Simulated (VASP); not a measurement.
The system is K, in a box.

```
K
1.0
    10.50000    0.00000    0.00000
     0.00000   11.00000    0.00000
     0.00000    0.00000   11.50000
K
1
Cartesian
  5.2500 5.5500 5.7500
```

Base run:

```yaml
Program: VASP 6.6.1
Functional: revPBE
Dispersion: D3(BJ)
Potentials_or_basis: VASP PAW PBE potentials, release 64 (K_sv)
Cutoff: 400 eV
k_mesh: 1 × 1 × 1
Occupations: gaussian, width 0.005 eV
Spin: collinear spin
Starting_moments: "[0.5] μB"
```

Its results: gap between the frontier levels 0.87 eV; net moment 1.00 μB per cell; site moments K +0.03 μB.

Task: The run is repeated on the same cell with these changes: functional from revPBE to HSE06; further incar settings from ALGO = Normal; EDIFF = 1e-06; NBANDS = 14; NELMDL = -8 to ALGO = Normal; EDIFF = 1e-06; NBANDS = 14. What comes out?

Result: Gap between the frontier levels 1.36 eV; net moment 1.00 μB per cell; site moments K +0.03 μB.

Wall-clock times: revPBE+D3(BJ) single point, 3.9 min; HSE06+D3(BJ) single point, 16 min. They ran on one MPI rank of Intel Xeon (Emerald Rapids). The times give a sense of scale, and aren't a controlled comparison. The hosts were shared with other jobs, which can slow a run.
